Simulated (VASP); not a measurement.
Here is a VASP 6.6.1 calculation.

The input INCAR:

```
PREC = Accurate
ENCUT = 520
EDIFF = 1E-6
ISMEAR = -1
SIGMA = 0.1
LREAL = F
LASPH = T
NELM = 150
ALGO = Normal
ISIF = 2
LWAVE = F
LCHARG = F
ISPIN = 2
MAGMOM = 1.5 1.5
LORBIT = 11
LMAXMIX = 4
NBANDS = 21
```

The input KPOINTS:

```
Automatic mesh
0
Gamma
  13 13 7
```

The input POSCAR:

```
Ni
1.0
    2.4211075069      0.0000000000      0.0000000000
   -1.2105537534      2.0967406062      0.0000000000
    0.0000000000      0.0000000000      3.9699766594
Ni
2
Direct
    0.3333333333      0.6666666667      0.2500000000
    0.6666666667      0.3333333333      0.7500000000
```

Potentials or basis: VASP PAW LDA potentials, release 64 (Ni).

Run with:

```bash
$ cat potpaw_LDA.64/Ni/POTCAR > POTCAR
$ mpirun -np 1 vasp_std > vasp.out
```

Task: What does it give for the net moment?

Result: 1.14 μB per cell.

Task: What does it give for the pressure?

Result: -0.1 GPa.

Task: What does it give for the site moments?

Result: Ni +0.57 μB.

Stress tensor (GPa, compression positive):
```
-0.10  0.00  0.00
 0.00 -0.10  0.00
 0.00  0.00 -0.22
```

The LDA single point behind this (2 atoms in its input) needed 44 s of wall time on one MPI rank of Intel Xeon 8481C. The host was shared with other jobs, which can slow a run.
